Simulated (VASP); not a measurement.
# TaN (P-6m2) in VASP: a series of runs

TaN is run at these levels: PBE0, r2SCAN0; tasks: single point.

Everything below comes from runs of VASP 6.6.1. Logs are shortened: lines on timing, memory, paths and dates and some standing lists are left out, and cuts for length are marked.

### Step 1. The cell of the first run

The structure is hexagonal, space group P-6m2 (No. 187). The conventional cell has a = 2.938 Å, b = 2.938 Å, c = 2.883 Å, α = 90.00°, β = 90.00°, γ = 120.00°. Within 3.0 Å of Ta (site symmetry -6m2) lie 6 N at 2.23 Å and 8 Ta at 2.88 to 2.94 Å. Within 3.0 Å of N (site symmetry -6m2) lie 6 Ta at 2.23 Å and 8 N at 2.88 to 2.94 Å.

### Step 2. Single point, PBE0

The input, POSCAR:

```
TaN
1.0
    2.9380000000      0.0000000000      0.0000000000
   -1.4690000000      2.5443826363      0.0000000000
    0.0000000000      0.0000000000      2.8830000000
Ta N
1 1
Direct
    0.0000000000      0.0000000000      0.5000000000
    0.6666666667      0.3333333333      0.0000000000
```

The input, INCAR.step1:

```
ALGO = Normal
EDIFF = 1E-5
ENCUT = 640
GGA = PE
GGA_COMPAT = F
ISIF = 2
ISMEAR = -1
KPAR = 8
LASPH = T
LREAL = F
LWAVE = T
NBANDS = 15
NELM = 120
PREC = Accurate
SIGMA = 0.05
```

The input, INCAR.step2:

```
AEXX = 0.25
ALGO = Normal
EDIFF = 1E-6
ENCUT = 640
GGA = PE
GGA_COMPAT = F
ISIF = 2
ISMEAR = -1
ISTART = 1
KPAR = 8
LASPH = T
LCHARG = T
LHFCALC = T
LREAL = F
LVHAR = T
LWAVE = F
NBANDS = 15
NELM = 120
PREC = Accurate
PRECFOCK = Normal
SIGMA = 0.05
```

The input, KPOINTS:

```
k-points
0
Gamma
  6 6 4
```

Potentials or basis: VASP PAW PBE potentials, release 64 (Ta_pv, N).

The run is started by

```sh
> cat potpaw_PBE.64/Ta_pv/POTCAR potpaw_PBE.64/N/POTCAR > POTCAR
> cp INCAR.step1 INCAR
> mpirun -np 8 vasp_std > vasp.out
> cp INCAR.step2 INCAR
> mpirun -np 8 vasp_std > vasp.out
```

OUTCAR:

```text
AEXX = 0.25
   EDIFF = 1E-6
   ENCUT = 640
   GGA = PE
   ISIF = 2
   ISMEAR = -1
   ISTART = 1
   LASPH = T
   LHFCALC = T
   LREAL = F
   NELM = 120
   PREC = Accurate
   PRECFOCK = Normal

 ion  position               nearest neighbor table
   1  0.000  0.000  0.500-   2 2.23   2 2.23   2 2.23   2 2.23   2 2.23   2 2.23
   2  0.667  0.333  0.000-   1 2.23   1 2.23   1 2.23   1 2.23   1 2.23   1 2.23

  LATTYP: Found a hexagonal cell.
 ALAT       =     2.9380000000
 C/A-ratio  =     0.9812797822

  Lattice vectors:

 A1 = (   2.9380000000,   0.0000000000,   0.0000000000)
 A2 = (  -1.4690000000,   2.5443826363,   0.0000000000)
 A3 = (   0.0000000000,   0.0000000000,   2.8830000000)

Analysis of symmetry for initial positions (statically):
=====================================================================
 Subroutine PRICEL returns:
 Original cell was already a primitive cell.

 Routine SETGRP: Setting up the symmetry group for a
 hexagonal supercell.

 Subroutine GETGRP returns: Found 12 space group operations
 (whereof 12 operations were pure point group operations)
 out of a pool of 24 trial point group operations.

The static configuration has the point symmetry D_3h.

Analysis of symmetry for dynamics (positions and initial velocities):
=====================================================================
 Subroutine PRICEL returns:
 Original cell was already a primitive cell.

 Routine SETGRP: Setting up the symmetry group for a
 hexagonal supercell.

 Subroutine GETGRP returns: Found 12 space group operations
 (whereof 12 operations were pure point group operations)
 out of a pool of 24 trial point group operations.

The dynamic configuration has the point symmetry D_3h.

 Subroutine INISYM returns: Found 12 space group operations
 (whereof 12 operations are pure point group operations),
 and found     1 'primitive' translations

----------------------------------------------------------------------------------------

                                     Primitive cell

  volume of cell :      21.5516

  direct lattice vectors                    reciprocal lattice vectors
     2.938000000  0.000000000  0.000000000     0.340367597  0.196511324  0.000000000
    -1.469000000  2.544382636  0.000000000     0.000000000  0.393022648  0.000000000
     0.000000000  0.000000000  2.883000000     0.000000000  0.000000000  0.346860909

  length of vectors
     2.938000000  2.938000000  2.883000000     0.393022648  0.393022648  0.346860909

  position of ions in fractional coordinates (direct lattice)
     0.000000000  0.000000000  0.500000000
[... 93 lines left out ...]
     AMIX     =   0.40;   BMIX     =  1.00
     AMIX_MAG =   1.60;   BMIX_MAG =  1.00
  volume/ion in A,a.u.               =      10.78        72.72
  Fermi-wavevector in a.u.,A,eV,Ry     =   1.482365  2.801264 29.897531  2.197407
  Thomas-Fermi vector in A             =   2.596160
   LORBIT       =      0    0 simple, 1 ext, 2 COOP (PROOUT), +10 PAW based schemes
   GGA     = PE    functional components
   LHFCALC =     T    Hartree Fock is set to
   PRECFOCK=normal    Normal, Fast or Accurate (Low or Medium for compatibility)
   ENCUT4O =  -1.0   cutoff for four orbital integrals eV
   NKREDX  =     1    reduce k-point grid by
   NKREDY  =     1    reduce k-point grid by
   NKREDZ  =     1    reduce k-point grid by
   AEXX    =    0.2500 exact exchange contribution
   HFSCREEN=    0.0000 screening length (either q_TF or 0.3 A-1)
   HFSCREENC=   0.0000 screening length for correlation (either q_TF or 0.3 A-1)
   ENCUTFOCK=  -1.0 apply spherical cutoff to Coloumb kernel
   IVDW    =     0    specifies the selected vdW correction
   LEPSILON=     F    determine dielectric tensor
   LRPA    =     F    only Hartree local field effects (RPA)
 non-spin polarized calculation
  energy-cutoff  :      640.00
  volume of cell :       21.55
 maximum number of plane-waves:       810
  NGX = 20; NGY = 20; NGZ = 18

 number of electron      16.0000001 magnetization

 Free energy of the ion-electron system (eV)
  ---------------------------------------------------
  ext. energy  EPLUGINS =         0.00000000
  ---------------------------------------------------
  free energy    TOTEN  =       -28.12371204 eV

  energy without entropy =      -28.12259194  energy(sigma->0) =      -28.12315199

 E-fermi :   8.1462     XC(G=0): -10.4784

 val. band max:        8.1413047898   @ k =   0.3333   0.3333   0.0000
 cond. band min:       9.6203670328   @ k =   0.1667   0.0000   0.5000
 fundamental gap:      1.4790622430
 Fermi energy:         8.1461781399

 k-point     1 :       0.0000    0.0000    0.0000
  band No.  band energies     occupation
      1     -29.6351      2.00000
      2     -29.3563      2.00000
      3     -29.3563      2.00000
      4     -12.2918      2.00000
      5       2.3963      2.00000
      6       2.3963      2.00000
      7       2.8517      2.00000
      8       4.1610      2.00000
      9      11.3139      0.00000
     10      12.8194      0.00000
     11      12.8194      0.00000
     12      13.3597      0.00000
     13      13.3597      0.00000
     14      22.6017      0.00000
[... 347 lines left out ...]
      2     -30.0429      2.00000
      3     -29.9847      2.00000
      4     -10.0851      2.00000
      5      -1.6125      2.00000
      6       0.1439      2.00000
      7       3.0149      2.00000
      8       6.9932      2.00000
      9      13.8983      0.00000
     10      14.1557      0.00000
     11      16.1836      0.00000
     12      17.3446      0.00000
     13      18.8353      0.00000
     14      21.1150      0.00000
     15      22.2355      0.00000

------------------------ aborting loop because EDIFF is reached ----------------------------------------

  FORCE on cell =-STRESS in cart. coord.  units (eV):
  Direction    XX          YY          ZZ          XY          YZ          ZX
  --------------------------------------------------------------------------------------
  -------------------------------------------------------------------------------------
  Total       -0.7128145     -0.7128145     -0.1373566      0.0000000      0.0000000     -0.0000000
  in kB      -52.9917495    -52.9917495    -10.2113048      0.0000000      0.0000000     -0.0000000
  external PRESSURE =     -38.7316013 kB  Pullay stress =       0.0000000 kB

 VOLUME and BASIS-vectors are now :
 -----------------------------------------------------------------------------
  energy-cutoff  :      640.00
  volume of cell :       21.55
      direct lattice vectors                 reciprocal lattice vectors
     2.938000000  0.000000000  0.000000000     0.340367597  0.196511324  0.000000000
    -1.469000000  2.544382636  0.000000000     0.000000000  0.393022648  0.000000000
     0.000000000  0.000000000  2.883000000     0.000000000  0.000000000  0.346860909

 POSITION                                       TOTAL-FORCE (eV/Angst)
 -----------------------------------------------------------------------------------
      0.00000      0.00000      1.44150         0.000000      0.000000      0.000000
      1.46900      0.84813      0.00000        -0.000000     -0.000000      0.000000
 -----------------------------------------------------------------------------------
    total drift:                                0.000002     -0.000001      0.000000

  FREE ENERGIE OF THE ION-ELECTRON SYSTEM (eV)
  ---------------------------------------------------
  free  energy   TOTEN  =       -28.1237120425 eV

  energy  without entropy=      -28.1225919444  energy(sigma->0) =      -28.12315199
```

OSZICAR.step1:

```text
N       E                     dE             d eps       ncg     rms          rms(c)
DAV:   1     0.113309592416E+03    0.11331E+03   -0.99188E+03   630   0.130E+03
DAV:   2    -0.211145524507E+02   -0.13442E+03   -0.12671E+03   777   0.354E+02
DAV:   3    -0.249488801917E+02   -0.38343E+01   -0.38119E+01   721   0.572E+01
DAV:   4    -0.249657407797E+02   -0.16861E-01   -0.16857E-01   798   0.420E+00
DAV:   5    -0.249658420592E+02   -0.10128E-03   -0.10128E-03   756   0.318E-01    0.234E+01
DAV:   6    -0.225093497953E+02    0.24565E+01   -0.40422E+00   848   0.247E+01    0.975E+00
DAV:   7    -0.224470066866E+02    0.62343E-01   -0.53794E-01   707   0.630E+00    0.698E+00
DAV:   8    -0.224287529213E+02    0.18254E-01   -0.16841E-01   756   0.356E+00    0.182E+00
DAV:   9    -0.224194179467E+02    0.93350E-02   -0.17873E-02   721   0.118E+00    0.186E-01
DAV:  10    -0.224194779101E+02   -0.59963E-04   -0.12187E-03   791   0.375E-01    0.126E-01
DAV:  11    -0.224194188675E+02    0.59043E-04   -0.88551E-05   763   0.981E-02    0.196E-02
DAV:  12    -0.224194175600E+02    0.13075E-05   -0.91821E-06   420   0.269E-02
   1 F= -.22419418E+02 E0= -.22418883E+02  d E =-.106955E-02
```

Wall time 7.7 min (8 MPI ranks of AMD EPYC 7R43 (Zen 3), shared host); peak memory 0.13 GiB.

Results:

```yaml
Free_energy: -28.1237 eV
Pressure: -3.9 GPa
Band_gap_on_the_k_mesh: zero (bands 8 and 9 overlap by 0.18 eV)
```

Levels at points of the mesh, in eV from the Fermi level:
```
           k point  band 5  band 6  band 7  band 8  band 9  band 10  band 11  band 12
(0.00, 0.00, 0.00)   -5.75   -5.75   -5.29   -3.99    3.17     4.67     4.67     5.21
(0.50, 0.00, 0.00)   -9.93   -6.42   -4.43   -4.27    4.13     5.13     6.44     6.51
(0.00, 0.00, 0.50)  -11.12   -4.80   -4.80   -0.18   -0.18     3.02     4.43     4.43
(0.50, 0.00, 0.50)   -8.83   -7.58   -6.98   -1.18    5.34     6.48     7.16     8.63
```

Caveat: the k points lie up to 0.54 Å⁻¹ apart; the PAW data sets were made with another functional, which shifts forces and pressure a little; spin-orbit coupling is left out, which moves the levels of the heavy elements.

### Step 3. Single point, r2SCAN0

POSCAR is that of step 2.

The input, INCAR.step1:

```
SYSTEM = TaN
ALGO     = All            ! electronic algorithm
EDIFF    = 1E-5           ! SCF threshold, eV
ENCUT    = 710            ! plane-wave cutoff, eV
GGA      = PE             ! functional
GGA_COMPAT= .False.      
ISEARCH  = 1            
ISIF     = 2              ! what is computed and relaxed
ISMEAR   = -1             ! smearing method
KPAR     = 4            
LASPH    = .True.         ! aspherical terms in the spheres
LCHARG   = .False.        ! write CHGCAR
LREAL    = .False.        ! projectors in reciprocal space
LWAVE    = .True.         ! write WAVECAR
NBANDS   = 15             ! bands
NELM     = 300            ! most SCF steps
PREC     = Accurate       ! precision mode
SIGMA    = 0.05           ! smearing width, eV
```

The input, INCAR.step2:

```
SYSTEM = TaN
AEXX     = 0.25           ! exact-exchange fraction
ALGO     = All            ! electronic algorithm
EDIFF    = 1E-6           ! SCF threshold, eV
ENCUT    = 710            ! plane-wave cutoff, eV
GGA_COMPAT= .False.      
ISEARCH  = 1            
ISIF     = 2              ! what is computed and relaxed
ISMEAR   = -1             ! smearing method
ISTART   = 1            
KPAR     = 4            
LASPH    = .True.         ! aspherical terms in the spheres
LCHARG   = .False.        ! write CHGCAR
LHFCALC  = .True.         ! exact exchange
LMIXTAU  = .True.       
LREAL    = .False.        ! projectors in reciprocal space
LWAVE    = .False.        ! write WAVECAR
METAGGA  = R2SCAN         ! meta-GGA
NBANDS   = 15             ! bands
NELM     = 300            ! most SCF steps
PREC     = Accurate       ! precision mode
PRECFOCK = Normal       
SIGMA    = 0.05           ! smearing width, eV
```

The input, KPOINTS:

```
k-points
0
Gamma
  5 5 5
  0 0 0
```

Potentials or basis: VASP PAW PBE potentials, release 64 (Ta_pv, N).

The run is started by

```sh
> cat potpaw_PBE.64/Ta_pv/POTCAR potpaw_PBE.64/N/POTCAR > POTCAR
> cp INCAR.step1 INCAR
> mpirun -np 4 vasp_std > vasp.out
> cp INCAR.step2 INCAR
> mpirun -np 4 vasp_std > vasp.out
```

Run time: 2.2 h. Hardware: 4 MPI ranks of Intel Xeon Platinum 8375C at 2.90GHz (Ice Lake), shared host; peak memory 0.17 GiB.

It converged, with:

```
Free energy            : -57.0513 eV
Pressure               : -5.9 GPa
Band gap on the k mesh : 0.75 eV
```

Stress tensor (GPa, compression positive):
```
-5.60  0.00  0.00
 0.00 -5.60  0.00
 0.00  0.00 -6.47
```

Levels at points of the mesh, in eV from the valence-band top:
```csv
k point,band 5,band 6,band 7,band 8,band 9,band 10,band 11,band 12
"(0.00, 0.00, 0.00)",-5.81,-5.80,-5.30,-3.99,3.50,4.90,4.92,5.51
```

Caveat: the k points lie up to 0.49 Å⁻¹ apart; the PAW data sets were made with another functional, which shifts forces and pressure a little; spin-orbit coupling is left out, which moves the levels of the heavy elements. A k mesh can miss the band edges.

The gap in the log of VASP goes by the Fermi energy; the results here count the filled bands.